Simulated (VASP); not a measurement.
# Cd (Fd-3m) in VASP: notebook

Runs on Cd. Level: PBE. Tasks: relaxation of cell and atoms.

Everything below comes from runs of VASP 6.6.1. Logs are shortened: lines on timing, memory, paths and dates and some standing lists are left out, and cuts for length are marked.

## Step 1: The cell of the first run

Symmetry: Fd-3m, No. 227, cubic system. The conventional cell has a = 5.813 Å, b = 5.813 Å, c = 5.813 Å, α = 90.00°, β = 90.00°, γ = 90.00°. Within 3.3 Å of Cd (site symmetry -43m) lie 4 Cd at 2.52 Å.

This isn't the form of Cd at room conditions, which is hcp.

## Step 2: Relaxation of cell and atoms, PBE, target pressure 6.1 GPa, at which the enthalpy is minimised

The input, INCAR:

```
PREC     = Accurate       # precision mode
ENCUT    = 600            # plane-wave cutoff, eV
EDIFF    = 1E-7           # SCF threshold, eV
ISMEAR   = -1             # smearing method
SIGMA    = 0.05           # smearing width, eV
LREAL    = F              # projectors in reciprocal space
LASPH    = T              # aspherical terms in the spheres
NELM     = 100            # most SCF steps
ALGO     = Normal         # electronic algorithm
ISIF     = 3              # what is computed and relaxed
LWAVE    = F              # write WAVECAR
LCHARG   = F              # write CHGCAR
GGA      = PE             # functional
IBRION   = 2              # ionic algorithm
NSW      = 60             # ionic steps
EDIFFG   = -0.005         # ionic threshold
PSTRESS  = 61.0
```

The input, KPOINTS:

```
regular mesh
0
Gamma
  11 11 11
```

The input, POSCAR:

```
Cd
1.0
    0.0000000000      2.9066661506      2.9066661506
    2.9066661506      0.0000000000      2.9066661506
    2.9066661506      2.9066661506      0.0000000000
Cd
2
Direct
   -0.1250000000     -0.1250000000     -0.1250000000
    0.1250000000      0.1250000000      0.1250000000
```

Potentials or basis: VASP PAW PBE potentials, release 64 (Cd).

The run is started by

```
cat potpaw_PBE.64/Cd/POTCAR > POTCAR
mpirun -np 1 vasp_std > vasp.out
```

OUTCAR:

```text
PREC = Accurate
   ENCUT = 600
   EDIFF = 1E-7
   ISMEAR = -1
   LREAL = F
   LASPH = T
   NELM = 100
   ISIF = 3
   GGA = PE
   IBRION = 2
   NSW = 60
   EDIFFG = -0.005
   PSTRESS = 61.0

 ion  position               nearest neighbor table
   1  0.875  0.875  0.875-   2 2.52   2 2.52   2 2.52   2 2.52
   2  0.125  0.125  0.125-   1 2.52   1 2.52   1 2.52   1 2.52

  LATTYP: Found a face centered cubic cell.
 ALAT       =     5.8133323012

  Lattice vectors:

 A1 = (   0.0000000000,   2.9066661506,   2.9066661506)
 A2 = (   2.9066661506,   0.0000000000,   2.9066661506)
 A3 = (   2.9066661506,   2.9066661506,   0.0000000000)

Analysis of symmetry for initial positions (statically):
=====================================================================
 Subroutine PRICEL returns:
 Original cell was already a primitive cell.

 Routine SETGRP: Setting up the symmetry group for a
 face centered cubic supercell.

 Subroutine GETGRP returns: Found 48 space group operations
 (whereof 12 operations were pure point group operations)
 out of a pool of 48 trial point group operations.

The static configuration has the point symmetry D_3d.
 The point group associated with its full space group is O_h .

Analysis of symmetry for dynamics (positions and initial velocities):
=====================================================================
 Subroutine PRICEL returns:
 Original cell was already a primitive cell.

 Routine SETGRP: Setting up the symmetry group for a
 face centered cubic supercell.

 Subroutine GETGRP returns: Found 48 space group operations
 (whereof 12 operations were pure point group operations)
 out of a pool of 48 trial point group operations.

The dynamic configuration has the point symmetry D_3d.
 The point group associated with its full space group is O_h .

 Subroutine INISYM returns: Found 48 space group operations
 (whereof 12 operations are pure point group operations),
 and found     1 'primitive' translations

----------------------------------------------------------------------------------------

                                     Primitive cell

  volume of cell :      49.1151

  direct lattice vectors                    reciprocal lattice vectors
     0.000000000  2.906666151  2.906666151    -0.172018379  0.172018379  0.172018379
     2.906666151  0.000000000  2.906666151     0.172018379 -0.172018379  0.172018379
     2.906666151  2.906666151  0.000000000     0.172018379  0.172018379 -0.172018379

  length of vectors
     4.110646691  4.110646691  4.110646691     0.297944573  0.297944573  0.297944573

  position of ions in fractional coordinates (direct lattice)
     0.875000000  0.875000000  0.875000000
     0.125000000  0.125000000  0.125000000

[... 60 lines left out ...]
   total plane-waves  NPLWV =  46656
   dimension x,y,z NGX =    36 NGY =   36 NGZ =   36
   dimension x,y,z NGXF=    72 NGYF=   72 NGZF=   72
   ions per type =               2
   NGX,Y,Z   is equivalent  to a cutoff of  14.56, 14.56, 14.56 a.u.
   NGXF,Y,Z  is equivalent  to a cutoff of  29.12, 29.12, 29.12 a.u.
 SYSTEM =  unknown system
   PREC   = accura    normal or accurate (medium, high low for compatibility)
   ISTART =      0    job   : 0-new  1-cont  2-samecut
   ICHARG =      2    charge: 1-file 2-atom 10-const
   ISPIN  =      1    spin polarized calculation?
   LNONCOLLINEAR =      F non collinear calculations
   LSORBIT =      F    spin-orbit coupling
   LASPH  =      T    aspherical Exc in radial PAW
   ENCUT  =  600.0 eV  44.10 Ry    6.64 a.u.   8.21  8.21  8.21*2*pi/ulx,y,z
   NELM   =    100;   NELMIN=  2; NELMDL= -5     # of ELM steps
   EDIFF  = 0.1E-06   stopping-criterion for ELM
   LREAL  =      F    real-space projection
   EDIFFG = -.5E-02   stopping-criterion for IOM
   NSW    =     60    number of steps for IOM
   IBRION =      2    ionic relax: 0-MD 1-quasi-New 2-CG
   NFREE  =      1    steps in history (QN), initial steepest desc. (CG)
   ISIF   =      3    stress and relaxation
   ISYM   =      2    0-nonsym 1-usesym 2-fastsym
   POTIM  = 0.5000    time-step for ionic-motion
   TEBEG  =    0.0;   TEEND  =   0.0 temperature during run
   PSTRESS=   61.0 pullay stress
   NELECT =      24.0000    total number of electrons
   NUPDOWN=      -1.0000    fix difference up-down
   EMIN   =  10.00;   EMAX   =-10.00  energy-range for DOS
   EFERMI =   0.00;   METHOD = LEGACY
   ISMEAR =    -1;   SIGMA  =   0.05  broadening in eV -4-tet -1-fermi 0-gaus
   EFERMI_NEDOS =   21; number of points for ismear=-14 and -15
   IALGO  =     38    algorithm
   IMIX   =      4    mixing-type and parameters
     AMIX     =   0.40;   BMIX     =  1.00
     AMIX_MAG =   1.60;   BMIX_MAG =  1.00
  volume/ion in A,a.u.               =      24.56       165.72
  Fermi-wavevector in a.u.,A,eV,Ry     =   1.289457  2.436720 22.622387  1.662699
  Thomas-Fermi vector in A             =   2.421348
   LORBIT       =      0    0 simple, 1 ext, 2 COOP (PROOUT), +10 PAW based schemes
   GGA     = PE    functional components
   LHFCALC =     F    Hartree Fock is set to
   AEXX    =    0.0000 exact exchange contribution
   IVDW    =     0    specifies the selected vdW correction
   LEPSILON=     F    determine dielectric tensor
   LRPA    =     F    only Hartree local field effects (RPA)
 conjugate gradient relaxation of ions
 non-spin polarized calculation
  energy-cutoff  :      600.00
  volume of cell :       49.12
 maximum number of plane-waves:      1653
 NGX is ok and might be reduce to    36

--------------------------------------- Ionic step        1  -------------------------------------------

 number of electron      23.9999998 magnetization

 Free energy of the ion-electron system (eV)
  ---------------------------------------------------
  ext. energy  EPLUGINS =         0.00000000
  ---------------------------------------------------
  free energy    TOTEN  =         0.28546914 eV

  energy without entropy =        0.29124732  energy(sigma->0) =        0.28835823

 E-fermi :   2.0086     XC(G=0): -10.0942

 val. band max:        1.9726039468   @ k =  -0.4545   0.3636   0.1818
 cond. band min:       2.0890701011   @ k =  -0.4545   0.3636   0.0909
 fundamental gap:      0.1164661543
 Fermi energy:         2.0085771734

 k-point     1 :       0.0000    0.0000    0.0000
  band No.  band energies     occupation
      1      -8.1690      2.00000
      2      -8.1690      2.00000
      3      -8.1690      2.00000
      4      -8.1157      2.00000
      5      -8.1157      2.00000
      6      -6.7306      2.00000
[... 598 lines left out ...]
--------------------------------------- Ionic step        5  -------------------------------------------

 number of electron      24.0000002 magnetization

 Free energy of the ion-electron system (eV)
  ---------------------------------------------------
  ext. energy  EPLUGINS =         0.00000000
  ---------------------------------------------------
  free energy    TOTEN  =        -0.61919089 eV

  energy without entropy =       -0.61249945  energy(sigma->0) =       -0.61584517

 E-fermi :   0.9100     XC(G=0):  -9.0703

 val. band max:        0.8839020584   @ k =   0.3636   0.2727   0.0000
 cond. band min:       0.9708802602   @ k =  -0.4545   0.3636   0.1818
 fundamental gap:      0.0869782018
 Fermi energy:         0.9099548909

 k-point     1 :       0.0000    0.0000    0.0000
  band No.  band energies     occupation
      1      -8.6245      2.00000
      2      -8.6245      2.00000
      3      -8.6245      2.00000
      4      -8.5632      2.00000
      5      -8.5632      2.00000
      6      -7.6182      2.00000
[... 480 lines left out ...]
  energy  without entropy=       -0.6124994513  energy(sigma->0) =       -0.61584517

  enthalpy is  TOTEN    =         1.6870491899 eV   P V=        2.3062400822

 reached required accuracy - stopping structural energy minimisation
```

Run time: 75 s. Hardware: 1 thread of Intel Xeon 6975P-C (Granite Rapids), shared host; peak memory 0.24 GiB.

What came out:

```
Free energy                                                : -0.6192 eV
Relaxed volume                                             : 30.29 Å³/atom
Relaxed cell                                               : a = 4.408 Å, b = 4.408 Å, c = 4.408 Å, α = 60.00°, β = 60.00°, γ = 60.00°
Space group after relaxing (to 0.1 Å)                      : Fd-3m (No. 227)
Energy change on relaxing (the run minimises the enthalpy) : -452.3 meV/atom
Ionic steps                                                : 5
Pressure after relaxing                                    : 6.1 GPa
Band gap on the k mesh                                     : zero (bands 12 and 13 overlap by 5.88 eV)
```

The path:
```tsv
step	energy change (eV)	largest force (eV/Å)	pressure (GPa)	volume (Å³)
1	0.0000	0.0000	22.19	49.12
2	-1.0909	0.0000	1.66	68.82
3	-0.9013	0.0000	6.18	60.49
4	-0.9105	0.0000	6.00	60.73
5	-0.9047	0.0000	6.09	60.57
```

Final structure:
```xyz
2
Lattice="0.0000 3.1171 3.1171 3.1171 0.0000 3.1171 3.1171 3.1171 0.0000" Properties=species:S:1:pos:R:3 pbc="T T T"
Cd    5.4549    5.4549    5.4549
Cd    0.7793    0.7793    0.7793
```

Caveat: the cell is relaxed towards a set pressure, so the run minimises the enthalpy, not the energy; the volume moved by over 15 % at a fixed basis, so the end points are rough.

## Step 3: Relaxation of cell and atoms, PBE, target pressure 6.1 GPa, at which the enthalpy is minimised

This run uses another cell than the first one, of 30.06 Å³/atom.

The input, INCAR:

```
SYSTEM = Cd
ALGO     = Normal         ! electronic algorithm
EDIFF    = 1E-6           ! SCF threshold, eV
EDIFFG   = -0.005         ! ionic threshold
ENCUT    = 600            ! plane-wave cutoff, eV
GGA      = PE             ! functional
IBRION   = 2              ! ionic algorithm
ISIF     = 3              ! what is computed and relaxed
ISMEAR   = -1             ! smearing method
LASPH    = .True.         ! aspherical terms in the spheres
LCHARG   = .False.        ! write CHGCAR
LREAL    = .False.        ! projectors in reciprocal space
LWAVE    = .False.        ! write WAVECAR
NELM     = 60             ! most SCF steps
NSW      = 32             ! ionic steps
PREC     = Accurate       ! precision mode
PSTRESS  = 61.0         
SIGMA    = 0.05           ! smearing width, eV
```

The input, KPOINTS:

```
k-points
0
Gamma
  11 11 11
  0 0 0
```

The input, POSCAR:

```
Cd
1.0
    0.0000000000      3.1092335805      3.1092335805
    3.1092335805      0.0000000000      3.1092335805
    3.1092335805      3.1092335805      0.0000000000
Cd
2
Direct
   -0.1250000000     -0.1250000000     -0.1250000000
    0.1250000000      0.1250000000      0.1250000000
```

Potentials or basis: VASP PAW PBE potentials, release 64 (Cd).

The run is started by

```
cat potpaw_PBE.64/Cd/POTCAR > POTCAR
mpirun -np 1 vasp_std > vasp.out
```

Run time: 40 s. Hardware: 1 thread of Intel Xeon 6975P-C (Granite Rapids), shared host; peak memory 0.24 GiB.

The run converged. Its results:

```
Free energy                                                : -0.6192 eV
Relaxed volume                                             : 30.24 Å³/atom
Relaxed cell                                               : a = 4.406 Å, b = 4.406 Å, c = 4.406 Å, α = 60.00°, β = 60.00°, γ = 60.00°
Space group after relaxing (to 0.1 Å)                      : Fd-3m (No. 227)
Energy change on relaxing (the run minimises the enthalpy) : -7.1 meV/atom
Ionic steps                                                : 3
Pressure after relaxing                                    : 6.1 GPa
Band gap on the k mesh                                     : zero (bands 12 and 13 overlap by 5.90 eV)
```

The path:
| step | energy change (eV) | largest force (eV/Å) | pressure (GPa) | volume (Å³) |
| --- | --- | --- | --- | --- |
| 1 | 0.0000 | 0.0000 | 6.39 | 60.12 |
| 2 | -0.0185 | 0.0000 | 6.00 | 60.59 |
| 3 | -0.0142 | 0.0000 | 6.09 | 60.48 |

Final structure:
```yaml
crystal:
  lattice:
    - [0.00000, 3.11550, 3.11550]
    - [3.11550, 0.00000, 3.11550]
    - [3.11550, 3.11550, 0.00000]
  atoms:
    - { symbol: Cd, position: [0.87500, 0.87500, 0.87500] }
    - { symbol: Cd, position: [0.12500, 0.12500, 0.12500] }
```

Levels at points of the mesh, in eV from the Fermi level:
| k point | band 9 | band 10 | band 11 | band 12 | band 13 | band 14 | band 15 | band 16 |
| --- | --- | --- | --- | --- | --- | --- | --- | --- |
| (0.00, 0.00, 0.00) | -8.26 | -8.26 | -7.19 | 5.23 | 5.23 | 5.23 | 6.33 | 6.33 |

Caveat: the cell is relaxed towards a set pressure, so the run minimises the enthalpy, not the energy.

The gap in the log of VASP goes by the Fermi energy; the results here count the filled bands.